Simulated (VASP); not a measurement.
# La3Sn3Pt2 (P6/mmm) in VASP: single point with PBE

Aim: the single point of La3Sn3Pt2 with PBE.

All numbers are computed with VASP 6.6.1; they aren't measurements. Logs are shortened: lines on timing, memory, paths and dates and some standing lists are left out, and cuts for length are marked.

## Step 1: The cell of the first run

Symmetry: P6/mmm, No. 191, hexagonal system. Conventional cell: a = 8.793 Å, b = 8.793 Å, c = 5.429 Å, α = 90.00°, β = 90.00°, γ = 120.00°. La (site symmetry -6m2) has 2 Pt at 2.71 Å and 6 Sn at 3.72 Å within 3.8 Å. La (site symmetry 6/mmm) has 6 Sn at 4.40 Å and 6 Pt at 5.08 Å and 14 La at 5.43 to 5.76 Å within 5.8 Å. Within 3.3 Å of Sn (site symmetry mmm) lie 2 Pt at 2.54 Å. Within 3.3 Å of Pt (site symmetry -6m2) lie 3 Sn at 2.54 Å and 2 La at 2.71 Å.

The cell was generated, and may not be a known phase.

## Step 2: Single point, PBE

Contents of INCAR:

```
ALGO = Normal ; EDIFF = 1E-7
ENCUT = 520 ; GGA = PE
ISIF = 2 ; ISMEAR = 0
LASPH = True ; LCHARG = False
LREAL = False ; LWAVE = False
NBANDS = 58 ; NELM = 100
PREC = Accurate ; SIGMA = 0.2
```

Contents of KPOINTS:

```
k-points
0
Gamma
  3 3 3
```

Contents of POSCAR:

```
La3Sn3Pt2
1.0
    8.7931459709      0.0000000036      0.0000000000
   -4.3965729886      7.6150877882      0.0000000000
    0.0000000000      0.0000000000      5.4288231956
La Sn Pt
3 3 2
Direct
    0.3333333333      0.6666666667      0.5000000000
    0.6666666667      0.3333333333      0.5000000000
    0.0000000000      0.0000000000      0.0000000000
    0.5000000000      0.0000000000      0.0000000000
    0.0000000000      0.5000000000      0.0000000000
    0.5000000000      0.5000000000      0.0000000000
    0.3333333333      0.6666666667      0.0000000000
    0.6666666667      0.3333333333      0.0000000000
```

Potentials or basis: VASP PAW PBE potentials, release 64 (La, Sn_d, Pt).

On the command line:

```
cat potpaw_PBE.64/La/POTCAR potpaw_PBE.64/Sn_d/POTCAR potpaw_PBE.64/Pt/POTCAR > POTCAR
mpirun -np 1 vasp_std > vasp.out
```

OUTCAR:

```text
EDIFF = 1E-7
   ENCUT = 520
   GGA = PE
   ISIF = 2
   ISMEAR = 0
   LASPH = True
   LREAL = False
   NELM = 100
   PREC = Accurate

 ion  position               nearest neighbor table
   1  0.333  0.667  0.500-   7 2.71   7 2.71   5 3.72   5 3.72   4 3.72   4 3.72   6 3.72   6 3.72

   2  0.667  0.333  0.500-   8 2.71   8 2.71   5 3.72   5 3.72   4 3.72   4 3.72   6 3.72   6 3.72

   3  0.000  0.000  0.000-
   4  0.500  0.000  0.000-   7 2.54   8 2.54   1 3.72   2 3.72   1 3.72   2 3.72
   5  0.000  0.500  0.000-   7 2.54   8 2.54   1 3.72   2 3.72   1 3.72   2 3.72
   6  0.500  0.500  0.000-   7 2.54   8 2.54   1 3.72   2 3.72   1 3.72   2 3.72
   7  0.333  0.667  0.000-   5 2.54   4 2.54   6 2.54   1 2.71   1 2.71
   8  0.667  0.333  0.000-   5 2.54   4 2.54   6 2.54   2 2.71   2 2.71

  LATTYP: Found a hexagonal cell.
 ALAT       =     8.7931459709
 C/A-ratio  =     0.6173925935

  Lattice vectors:

 A1 = (   8.7931459709,   0.0000000036,   0.0000000000)
 A2 = (  -4.3965729886,   7.6150877882,   0.0000000000)
 A3 = (   0.0000000000,   0.0000000000,   5.4288231956)

Analysis of symmetry for initial positions (statically):
=====================================================================
 Subroutine PRICEL returns:
 Original cell was already a primitive cell.

 Routine SETGRP: Setting up the symmetry group for a
 hexagonal supercell.

 Subroutine GETGRP returns: Found 24 space group operations
 (whereof 24 operations were pure point group operations)
 out of a pool of 24 trial point group operations.

The static configuration has the point symmetry D_6h.

Analysis of symmetry for dynamics (positions and initial velocities):
=====================================================================
 Subroutine PRICEL returns:
 Original cell was already a primitive cell.

 Routine SETGRP: Setting up the symmetry group for a
 hexagonal supercell.

 Subroutine GETGRP returns: Found 24 space group operations
 (whereof 24 operations were pure point group operations)
 out of a pool of 24 trial point group operations.

The dynamic configuration has the point symmetry D_6h.

 Subroutine INISYM returns: Found 24 space group operations
 (whereof 24 operations are pure point group operations),
 and found     1 'primitive' translations

----------------------------------------------------------------------------------------

[... 89 lines left out ...]
   IBRION =     -1    ionic relax: 0-MD 1-quasi-New 2-CG
   NFREE  =      0    steps in history (QN), initial steepest desc. (CG)
   ISIF   =      2    stress and relaxation
   ISYM   =      2    0-nonsym 1-usesym 2-fastsym
   POTIM  = 0.5000    time-step for ionic-motion
   TEBEG  =    0.0;   TEEND  =   0.0 temperature during run
   PSTRESS=    0.0 pullay stress
   NELECT =      95.0000    total number of electrons
   NUPDOWN=      -1.0000    fix difference up-down
   EMIN   =  10.00;   EMAX   =-10.00  energy-range for DOS
   EFERMI =   0.00;   METHOD = LEGACY
   ISMEAR =     0;   SIGMA  =   0.20  broadening in eV -4-tet -1-fermi 0-gaus
   EFERMI_NEDOS =   21; number of points for ismear=-14 and -15
   IALGO  =     38    algorithm
   IMIX   =      4    mixing-type and parameters
     AMIX     =   0.40;   BMIX     =  1.00
     AMIX_MAG =   1.60;   BMIX_MAG =  1.00
  volume/ion in A,a.u.               =      45.44       306.64
  Fermi-wavevector in a.u.,A,eV,Ry     =   1.046665  1.977910 14.905288  1.095508
  Thomas-Fermi vector in A             =   2.181513
   LORBIT       =      0    0 simple, 1 ext, 2 COOP (PROOUT), +10 PAW based schemes
   GGA     = PE    functional components
   LHFCALC =     F    Hartree Fock is set to
   AEXX    =    0.0000 exact exchange contribution
   IVDW    =     0    specifies the selected vdW correction
   LEPSILON=     F    determine dielectric tensor
   LRPA    =     F    only Hartree local field effects (RPA)
 non-spin polarized calculation
 Gauss-broadening in eV      SIGMA  =   0.20
  energy-cutoff  :      520.00
  volume of cell :      363.52
 maximum number of plane-waves:      9854
 NGX is ok and might be reduce to    70

 number of electron      95.0000001 magnetization

 Free energy of the ion-electron system (eV)
  ---------------------------------------------------
  ext. energy  EPLUGINS =         0.00000000
  ---------------------------------------------------
  free energy    TOTEN  =       -38.18901239 eV

  energy without entropy =      -37.97933454  energy(sigma->0) =      -38.08417346

 E-fermi :   4.2488     XC(G=0):  -7.9425

 val. band max:        4.1623779494   @ k =   0.3333   0.3333   0.0000
 cond. band min:       4.2966044626   @ k =   0.3333   0.0000   0.3333
 fundamental gap:      0.1342265132
 Fermi energy:         4.2487652572

 k-point     1 :       0.0000    0.0000    0.0000
  band No.  band energies     occupation
      1     -30.4777      2.00000
      2     -29.3009      2.00000
      3     -29.2992      2.00000
      4     -17.2699      2.00000
      5     -17.2516      2.00000
      6     -17.2516      2.00000
[... 355 lines left out ...]
     57       4.6834      0.00212
     58       4.7469      0.00043

------------------------ aborting loop because EDIFF is reached ----------------------------------------

  FORCE on cell =-STRESS in cart. coord.  units (eV):
  Direction    XX          YY          ZZ          XY          YZ          ZX
  --------------------------------------------------------------------------------------
  -------------------------------------------------------------------------------------
  Total        0.1179703      0.1179703     -0.0032723     -0.0000000     -0.0000000      0.0000000
  in kB        0.5199463      0.5199463     -0.0144225     -0.0000000     -0.0000000      0.0000000
  external PRESSURE =       0.3418233 kB  Pullay stress =       0.0000000 kB

 VOLUME and BASIS-vectors are now :
 -----------------------------------------------------------------------------
  energy-cutoff  :      520.00
  volume of cell :      363.52
      direct lattice vectors                 reciprocal lattice vectors
     8.793145971  0.000000004  0.000000000     0.113724940  0.065659125  0.000000000
    -4.396572989  7.615087788  0.000000000    -0.000000000  0.131318250  0.000000000
     0.000000000  0.000000000  5.428823196     0.000000000  0.000000000  0.184201983

 POSITION                                       TOTAL-FORCE (eV/Angst)
 -----------------------------------------------------------------------------------
     -0.00000      5.07673      2.71441         0.000000      0.000000     -0.000000
      4.39657      2.53836      2.71441        -0.000000     -0.000000     -0.000000
      0.00000      0.00000      0.00000         0.000000     -0.000000     -0.000000
      4.39657      0.00000      0.00000         0.000000     -0.000000     -0.000000
     -2.19829      3.80754      0.00000         0.000000     -0.000000     -0.000000
      2.19829      3.80754      0.00000         0.000000     -0.000000     -0.000000
     -0.00000      5.07673      0.00000         0.000000      0.000000      0.000000
      4.39657      2.53836      0.00000        -0.000000     -0.000000     -0.000000
 -----------------------------------------------------------------------------------
    total drift:                                0.000000     -0.000000     -0.000000

  FREE ENERGIE OF THE ION-ELECTRON SYSTEM (eV)
  ---------------------------------------------------
  free  energy   TOTEN  =       -38.1890123883 eV

  energy  without entropy=      -37.9793345416  energy(sigma->0) =      -38.08417346
```

Run time: 12 min. Hardware: 1 thread of Intel Xeon Platinum 8259CL at 2.50GHz (Skylake/Cascade Lake), shared host; peak memory 0.54 GiB.

Results:

| Property | Result |
| --- | --- |
| Free energy | -38.1890 eV |
| Pressure | 0.0 GPa |
| Band gap on the k mesh | zero (an odd number of electrons rules out a gap without spin polarisation) |

Levels at points of the mesh, in eV from the Fermi level:
| k point | band 45 | band 46 | band 47 | band 48 | band 49 | band 50 |
| --- | --- | --- | --- | --- | --- | --- |
| (0.00, 0.00, 0.00) | -0.62 | 0.18 | 0.23 | 0.31 | 0.31 | 0.33 |

Caveat: the k points lie up to 0.39 Å⁻¹ apart, too coarse for converged energies and pressures of a metal; spin-orbit coupling is left out, which moves the levels of the heavy elements.

The gap in the log of VASP goes by the Fermi energy; the results here count the filled bands.